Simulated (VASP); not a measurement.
Set up this calculation in VASP 6.6.1, as the native input.

- Task: single point
- Functional: PBEsol
- Potentials or basis: VASP PAW PBE potentials, release 64 (Nb_sv)
- Cutoff: 500 eV
- k mesh: 18 × 18 × 18
- Occupations: gaussian, width 0.1 eV
- Spin: no spin polarisation
- Dipole correction: no
- Further INCAR settings: ALGO = Normal; EDIFF = 1e-06; NBANDS = 12

The structure of Nb lies in POSCAR:

```
Nb
1.0
   -1.6362123546      1.6362123546      1.6362123546
    1.6362123546     -1.6362123546      1.6362123546
    1.6362123546      1.6362123546     -1.6362123546
Nb
1
Direct
    0.0000000000      0.0000000000      0.0000000000
```

These files were run (other wordings do the same):

INCAR

```
SYSTEM = Nb
ALGO = Normal
EDIFF = 1E-6
ENCUT = 500
GGA = PS
GGA_COMPAT = .False.
ISIF = 2
ISMEAR = 0
LASPH = .True.
LCHARG = .False.
LREAL = .False.
LWAVE = .False.
NBANDS = 12
NELM = 120
PREC = Accurate
SIGMA = 0.1
```

KPOINTS

```
k-points
0
Gamma
  18 18 18
  0 0 0
```

Potentials or basis: VASP PAW PBE potentials, release 64 (Nb_sv).

Launch:

```console
$ cat potpaw_PBE.64/Nb_sv/POTCAR > POTCAR
$ mpirun -np 1 vasp_std > vasp.out
```

It gave:

The pressure is -0.4 GPa and the band gap on the k mesh is zero (an odd number of electrons rules out a gap without spin polarisation).

Caveat: the PAW data sets were made with another functional, which shifts forces and pressure a little.

Run time: 41 s on 1 thread of AMD EPYC (Zen 3), on a shared host, peak memory 0.14 GiB.
